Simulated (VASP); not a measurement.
Set up this calculation in VASP 6.6.1, as the native input.

```yaml
Task: single point
Functional: PBEsol
Potentials_or_basis: VASP PAW PBE potentials, release 64 (Al, Ga_d, O)
Cutoff: 520 eV
k_mesh: 1 × 1 × 1, shifted
Occupations: fermi-dirac, width 0.05 eV
Spin: no spin polarisation
Dipole_correction: no
Further_INCAR_settings: LREAL = Auto; ALGO = Normal; EDIFF = 1e-06; NBANDS = 670
```

The structure of Al3Ga5O12 lies in POSCAR:

```
Al3Ga5O12
1.0
   12.1268510615      0.0000000000     -0.0065871446
    0.0000000000     11.9915772714      0.0000000000
   -2.7418737531      0.0000000000     11.1474023574
Al Ga O
24 40 96
Direct
    0.4085520000      0.1233340000      0.1041150000
    0.4099320000      0.3759740000      0.6040340000
    0.4075810000      0.6256110000      0.1008290000
    0.4069020000      0.6259430000      0.6015620000
    0.4081340000      0.8747430000      0.6001500000
    0.1612020000      0.1231040000      0.1598440000
    0.1605340000      0.6267990000      0.6607630000
    0.1605880000      0.8749920000      0.1601950000
    0.1608520000      0.8719780000      0.6592180000
    0.0910420000      0.5031310000      0.8953830000
    0.0947860000      0.7506530000      0.4007880000
    0.0906480000      0.7483380000      0.8974630000
    0.9118190000      0.2483000000      0.1034860000
    0.9076100000      0.2502450000      0.6026680000
    0.6578360000      0.0000730000      0.1593850000
    0.6571200000      0.0003870000      0.6584980000
    0.6570460000      0.2503280000      0.6584510000
    0.3403320000      0.9983770000      0.3406970000
    0.3424200000      0.5014520000      0.8394910000
    0.3399760000      0.7524230000      0.3423850000
    0.5916400000      0.3740810000      0.3991940000
    0.5880430000      0.3772970000      0.8954350000
    0.5900130000      0.6228930000      0.8958670000
    0.8418090000      0.6251700000      0.8407420000
    0.4133540000      0.1240820000      0.6025050000
    0.4095070000      0.3756040000      0.1013150000
    0.4101750000      0.8764200000      0.1047520000
    0.1586540000      0.1241240000      0.6566310000
    0.1591050000      0.3745110000      0.1549400000
    0.1596710000      0.3768580000      0.6581710000
    0.1611690000      0.6267200000      0.1556430000
    0.0933660000      0.9972370000      0.3982220000
    0.0924920000      0.9974850000      0.9005830000
    0.0922810000      0.2494550000      0.3972090000
    0.0912460000      0.2509280000      0.8988620000
    0.0913630000      0.5028500000      0.3989410000
    0.9127510000      0.0015590000      0.1044960000
    0.9115310000      0.0001600000      0.6041140000
    0.9102580000      0.4990740000      0.1012440000
    0.9111110000      0.4999300000      0.6041490000
    0.9117210000      0.7508650000      0.1020610000
    0.9121310000      0.7496680000      0.6040800000
    0.6569030000      0.2495710000      0.1557460000
    0.6565290000      0.5008470000      0.1553040000
    0.6551240000      0.4992040000      0.6569370000
    0.6566760000      0.7502680000      0.1543230000
    0.6549400000      0.7505500000      0.6575780000
    0.3408070000      0.0003120000      0.8425610000
    0.3425860000      0.2491250000      0.3442810000
    0.3428630000      0.2507490000      0.8448940000
    0.3425900000      0.5007560000      0.3458480000
    0.3426440000      0.7482250000      0.8422120000
    0.5895680000      0.1244800000      0.3986870000
    0.5911780000      0.1258190000      0.8985670000
    0.5875280000      0.6253820000      0.3956080000
    0.5886330000      0.8760890000      0.3975600000
    0.5906180000      0.8742800000      0.8976820000
    0.8409490000      0.1249080000      0.3428500000
    0.8407740000      0.1252840000      0.8415720000
    0.8404330000      0.3741760000      0.3423970000
    0.8417320000      0.3755650000      0.8430240000
    0.8422410000      0.6261430000      0.3425410000
    0.8418410000      0.8749140000      0.3423020000
    0.8421940000      0.8734980000      0.8424890000
    0.3369980000      0.1196340000      0.4436750000
    0.3367220000      0.1248160000      0.9504220000
    0.3358620000      0.3744190000      0.4510650000
    0.3359220000      0.3809900000      0.9422300000
    0.3382460000      0.6305620000      0.4465180000
    0.3394490000      0.6205010000      0.9461270000
    0.3395150000      0.8761320000      0.4452660000
    0.3345820000      0.8740070000      0.9452770000
    0.3263560000      0.1188460000      0.2154530000
    0.3287610000      0.1254860000      0.7194500000
    0.3268600000      0.3751840000      0.2192890000
    0.3304380000      0.3812310000      0.7181450000
    0.3289640000      0.6310590000      0.2165000000
    0.3257600000      0.6220460000      0.7153910000
    0.3246420000      0.8750750000      0.2207150000
    0.3248480000      0.8722660000      0.7120100000
    0.0044170000      0.1230070000      0.3727930000
    0.0040220000      0.1239520000      0.8695410000
    0.0045140000      0.3759360000      0.3720410000
    0.0072190000      0.3805700000      0.8720140000
    0.0068840000      0.6314050000      0.3731420000
    0.0056090000      0.6255640000      0.8738030000
    0.0067980000      0.8697740000      0.3735600000
    0.0059870000      0.8696720000      0.8721560000
    0.1635060000      0.9991580000      0.0601720000
    0.1656720000      0.9946450000      0.5576090000
    0.1677200000      0.2443920000      0.0567330000
    0.1699940000      0.2504720000      0.5549000000
    0.1632800000      0.5005370000      0.0491200000
    0.1646850000      0.5055670000      0.5580350000
    0.1614470000      0.7554940000      0.0523500000
    0.1618160000      0.7491850000      0.5563260000
    0.8338350000      0.9992800000      0.4464100000
    0.8356720000      0.9993880000      0.9460390000
    0.8356480000      0.2495510000      0.4490930000
    0.8395740000      0.2499540000      0.9495030000
    0.8337430000      0.5007200000      0.4460810000
    0.8351350000      0.5044380000      0.9429460000
    0.8316300000      0.7505680000      0.4469390000
    0.8353090000      0.7455790000      0.9438970000
    0.1761390000      0.9996640000      0.2803520000
    0.1726760000      0.9952710000      0.7799370000
    0.1743760000      0.2442220000      0.2794170000
    0.1747580000      0.2509990000      0.7817340000
    0.1745700000      0.5007440000      0.2813730000
    0.1748840000      0.5055930000      0.7848630000
    0.1760920000      0.7554970000      0.2869970000
    0.1705950000      0.7485190000      0.7817680000
    0.8244420000      0.9995630000      0.2169710000
    0.8227540000      0.9996480000      0.7162040000
    0.8286380000      0.2499490000      0.2146760000
    0.8234700000      0.2515050000      0.7129760000
    0.8262580000      0.4997070000      0.2179230000
    0.8267170000      0.5039100000      0.7206320000
    0.8262450000      0.7507890000      0.2174150000
    0.8276230000      0.7450420000      0.7206620000
    0.4975190000      0.0040450000      0.1275240000
    0.4975210000      0.9941780000      0.6289120000
    0.4922100000      0.2455750000      0.1268170000
    0.4967370000      0.2547740000      0.6287740000
    0.4929570000      0.5049140000      0.1294620000
    0.4891180000      0.5019190000      0.6248350000
    0.4926600000      0.7466210000      0.1253030000
    0.4888760000      0.7497710000      0.6266550000
    0.4977730000      0.0006820000      0.3689570000
    0.5026550000      0.0001440000      0.8699490000
    0.5058400000      0.2537800000      0.3718580000
    0.5062290000      0.2544480000      0.8737110000
    0.5061300000      0.4947790000      0.3735760000
    0.5050150000      0.5006120000      0.8704970000
    0.4983200000      0.7509260000      0.3694010000
    0.5067350000      0.7451560000      0.8713110000
    0.6660090000      0.1205110000      0.0568440000
    0.6591250000      0.1248640000      0.5591560000
    0.6590960000      0.3754410000      0.0494280000
    0.6604730000      0.3709010000      0.5537970000
    0.6622350000      0.6249610000      0.0487080000
    0.6626420000      0.6254770000      0.5544970000
    0.6634240000      0.8798120000      0.0563670000
    0.6630690000      0.8790750000      0.5564020000
    0.6719140000      0.1212840000      0.2800350000
    0.6705950000      0.1259390000      0.7773420000
    0.6703360000      0.3733780000      0.2838540000
    0.6695690000      0.3712020000      0.7825770000
    0.6719830000      0.6261530000      0.2798120000
    0.6736140000      0.6244520000      0.7858400000
    0.6699290000      0.8793260000      0.2785470000
    0.6722250000      0.8784360000      0.7791950000
    0.0003160000      0.1291280000      0.1293010000
    0.9941780000      0.1302330000      0.6272200000
    0.9951460000      0.3703460000      0.1267540000
    0.9943400000      0.3702610000      0.6277360000
    0.9989840000      0.6244630000      0.1312750000
    0.0020180000      0.6242430000      0.6303520000
    0.0021470000      0.8758300000      0.1309970000
    0.0017850000      0.8752030000      0.6305990000
```

The input as run:

INCAR

```
PREC     = Accurate       # precision mode
ENCUT    = 520            # plane-wave cutoff, eV
EDIFF    = 1E-6           # SCF threshold, eV
ISMEAR   = -1             # smearing method
SIGMA    = 0.05           # smearing width, eV
LREAL    = Auto         
LASPH    = T              # aspherical terms in the spheres
NELM     = 80             # most SCF steps
ALGO     = Normal         # electronic algorithm
ISIF     = 2              # what is computed and relaxed
LWAVE    = F              # write WAVECAR
LCHARG   = T              # write CHGCAR
GGA      = PS             # functional
LELF     = T              # ELF
LVHAR    = T            
NBANDS   = 670            # bands
LUSENCCL = F
```

KPOINTS

```
Automatic mesh
0
Gamma
  1 1 1
  0.5 0.5 0.5
```

Potentials or basis: VASP PAW PBE potentials, release 64 (Al, Ga_d, O).

Command:

```sh
$ cat potpaw_PBE.64/Al/POTCAR potpaw_PBE.64/Ga_d/POTCAR potpaw_PBE.64/O/POTCAR > POTCAR
$ mpirun -np 1 vasp_std > vasp.out
```

Results of the run:

The pressure is 0.3 GPa and the largest force is 0.031 eV/Å. The band gap on the k mesh is 4.44 eV.

Caveat: the k points lie up to 0.56 Å⁻¹ apart; the PAW data sets were made with another functional, which shifts forces and pressure a little; a shifted mesh leaves out Γ, where band edges can lie.

It took 6.5 min on 1 × NVIDIA H100 80GB with 1 thread of AMD EPYC 7R13 Processor (Zen 3), on a shared host, peak memory 2.4 GiB.
